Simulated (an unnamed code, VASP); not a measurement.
## CaSi3N2: VASP beside the unnamed code

INCAR

```
SYSTEM = CaSi3N2
PREC = Accurate
ENCUT = 600
EDIFF = 1E-7
ISMEAR = 0
SIGMA = 0.1
LREAL = .False.
LASPH = .True.
NELM = 120
ALGO = Normal
ISIF = 3
LWAVE = .False.
LCHARG = .False.
GGA = PE
IBRION = 2
NSW = 100
EDIFFG = -0.01
GGA_COMPAT = .False.
NELMIN = 4
```

The input KPOINTS:

```
Automatic mesh
0
Gamma
  10 10 6
  0 0 0
```

Contents of POSCAR:

```
CaSi3N2
1.0
    3.9054492873      0.0000000000      0.0000000000
    0.0000000000      3.9054492873      0.0000000000
    0.0000000000      0.0000000000      6.2767953538
Ca Si N
1 3 2
Direct
    0.0000000000      0.0000000000      0.5000000000
    0.5000000000      0.5000000000      0.0000000000
    0.0000000000      0.0000000000      0.0000000000
    0.5000000000      0.5000000000      0.5000000000
    0.0000000000      0.5000000000      0.3575361639
    0.5000000000      0.0000000000      0.6424638361
```

Input for the unnamed code:

```yaml
crystal:
  lattice:
    - [3.9054492873, 0.0, 0.0]
    - [0.0, 3.9054492873, 0.0]
    - [0.0, 0.0, 6.2767953538]
  atoms:
    - { symbol: Ca, position: [0.0, 0.0, 0.5] }
    - { symbol: Si, position: [0.5, 0.5, 0.0] }
    - { symbol: Si, position: [0.0, 0.0, 0.0] }
    - { symbol: Si, position: [0.5, 0.5, 0.5] }
    - { symbol: "N", position: [0.0, 0.5, 0.3575361639] }
    - { symbol: "N", position: [0.5, 0.0, 0.6424638361] }
basis:
  ecutwfc: 420
kpoints:
  mp_grid: { grid: [10, 10, 6] }
hamiltonian:
  xc: pbe
scf:
  occupations: { method: gaussian, width: 0.1 }
output:
  forces: true
  stress: true
  eigenvalues: true
relax:
  adjacent_minimum: "off"
  f_tol: 0.01
  max_steps: 80
  cell: { stress_tol: 0.05 }
```

Change from the starting cell: species swapped into the Li3MnAs2 type (P-4m2, No. 115).

Alike in both runs: task relaxation of cell and atoms; functional PBE; k mesh 10 × 10 × 6; occupations gaussian, width 0.1 eV; no spin polarisation.

|  | VASP | unnamed code |
| --- | --- | --- |
| version | VASP 6.6.1 | unnamed code |
| potentials or method | VASP PAW PBE potentials, release 64 (Ca_sv, Si, N) | scalar-relativistic, plane waves, PAW |
| plane-wave cutoff (eV) | 600 | 420 |
| valence electrons in the cell | 32 | 32 |

VASP gave:

```
gap on the k mesh at the Fermi level, each at its own relaxed structure (eV)  : none
relaxed volume (Å³/atom)                                                      : 15.92
relaxed length of the cell vector where the two differ most in proportion (Å) : 3.917
```

Question: Estimate the unnamed code's values.

Answer: gap on the k mesh at the Fermi level, each at its own relaxed structure (eV): none; relaxed volume (Å³/atom): 15.89; relaxed length of the cell vector where the two differ most in proportion (Å): 3.912.

A gap of «none» marks a metal or a gap that the smearing closes.

Wall times: PBE cell relaxation in the unnamed code, 97 s on one thread of Intel Xeon at 2.7 GHz. Each time covers all that its run computed. The hosts were shared with other jobs. The unnamed code was a development build.
